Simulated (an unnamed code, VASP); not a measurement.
## KCl in VASP and in the unnamed code

Contents of POSCAR:

```
KCl
1.0
    0.0000000000      3.1448471320      3.1448471320
    3.1448471320      0.0000000000      3.1448471320
    3.1448471320      3.1448471320      0.0000000000
K Cl
1 1
Direct
    0.0000000000      0.0000000000      0.0000000000
    0.5000000000      0.5000000000      0.5000000000
```

The input INCAR.step1:

```
  PREC = Accurate
  ENCUT = 520
  EDIFF = 1E-5
  ISMEAR = 0
  SIGMA = 0.01
  LREAL = False
  LASPH = True
  NELM = 80
  ALGO = Normal
  ISIF = 2
  LWAVE = True
  LCHARG = False
  GGA = PE
  NBANDS = 15
```

Contents of INCAR.step2:

```
  PREC = Accurate
  ENCUT = 520
  EDIFF = 1E-6
  ISMEAR = 0
  SIGMA = 0.01
  LREAL = False
  LASPH = True
  NELM = 80
  ALGO = Normal
  ISIF = 2
  LWAVE = False
  LCHARG = False
  GGA = PE
  LHFCALC = True
  AEXX = 1.0
  HFSCREEN = 0.1
  PRECFOCK = Normal
  ISTART = 1
  NBANDS = 15
  ALDAC = 1.0
  AGGAC = 1.0
```

The input KPOINTS:

```
regular mesh
0
Gamma
  4 4 4
```

Input for the unnamed code:

```yaml
crystal:
  lattice:
    - [0.0, 3.144847132, 3.144847132]
    - [3.144847132, 0.0, 3.144847132]
    - [3.144847132, 3.144847132, 0.0]
  atoms:
    - { symbol: K, position: [0.0, 0.0, 0.0] }
    - { symbol: Cl, position: [0.5, 0.5, 0.5] }
kpoints:
  mp_grid: { grid: [4, 4, 4] }
hamiltonian:
  xc: { exchange: pbe, correlation: pbe, exx: { coeff: 1.0, omega: 0.1 } }
scf:
  occupations: { method: fixed }
  n_extra_bands: 4
output:
  forces: true
  stress: true
  eigenvalues: true
```

Alike in both runs: task single point; functional PBE-based screened hybrid with a share of 1.0 of exact exchange and HFSCREEN = 0.1; k mesh 4 × 4 × 4; no spin polarisation.

|  | VASP | unnamed code |
| --- | --- | --- |
| version | VASP 6.6.1 | unnamed code |
| potentials or method | VASP PAW PBE potentials, release 64 (K_sv, Cl) | plane waves |
| plane-wave cutoff (eV) | 520 | 420 |
| occupations | gaussian, width 0.01 eV | fixed |
| valence electrons in the cell | 16 | 16 |

The unnamed code gave:

```
gap on the k mesh at the Fermi level (eV) : 12.09
pressure (GPa)                            : -0.5
```

Question: Which values does VASP return?

Answer: gap on the k mesh at the Fermi level (eV): 12.09; pressure (GPa): -0.7.

VASP's potentials were made for PBE, not for PBE-based screened hybrid. The unnamed code's warnings: stress exchange threshold loose, stress scf threshold loose.

The k mesh is coarse, so the values compare programs but aren't converged.

How long it took:

|  | VASP | unnamed code |
| --- | --- | --- |
| wall time | not given | 9.8 s |
| run on | 1 core | 4 threads |
| processor | AMD EPYC 7571 | Arm Neoverse N1 |
| launch command | `mpirun -np 1 vasp_std > vasp.out` | `dft run input.yaml --threads 4 --pin off --max-ram 3686MiB --backend cpu --events-out ev --progress --plain --runs-dir out` |

Each run was timed once on a shared host, so it is rough. A time includes anything else that the run computed. The unnamed code was a development build. These times show the scale of the cost.
